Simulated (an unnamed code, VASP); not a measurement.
**PbS2 in VASP and in the unnamed code**

```
Pb S
1.0
     0.00000    3.39102    3.39102
     3.39102    0.00000    3.39102
     3.39102    3.39102    0.00000
Pb S
1 2
Direct
  0.00000 0.00000 0.00000
  0.25000 0.25000 0.25000
  0.75000 0.75000 0.75000
```

Alike in both runs: task single point; functional PBE; k mesh 10 × 10 × 10; occupations gaussian, width 0.05 eV; no spin polarisation.

|  | VASP | unnamed code |
| --- | --- | --- |
| version | VASP 6.6.1 | unnamed code |
| potentials or method | VASP PAW PBE potentials, release 64 (Pb_d, S) | scalar-relativistic, plane waves, PAW |
| plane-wave cutoff (eV) | 500 | 420 |
| valence electrons in the cell | 26 | 26 |

```tsv
	VASP	unnamed code	unnamed code less VASP
gap on the k mesh at the Fermi level (eV)	none	none	-
pressure (GPa)	0.0	0.0	+0.04
```

A gap of «none» marks a metal or a gap that the smearing closes.

Spin-orbit coupling is off throughout.

Cost of the runs:

- unnamed code: 1.3 s of wall time on 2 threads of an Intel Xeon Platinum 8488C (Sapphire Rapids), started by `dft run input.yaml --threads 2 --pin off --max-ram 2662MiB --backend cpu --events-out ev --progress --plain --runs-dir out`.

Each time is that of a single run on a shared host, so it is rough. A time includes anything else that the run computed. The unnamed code was a development build. These times show the scale of the cost.
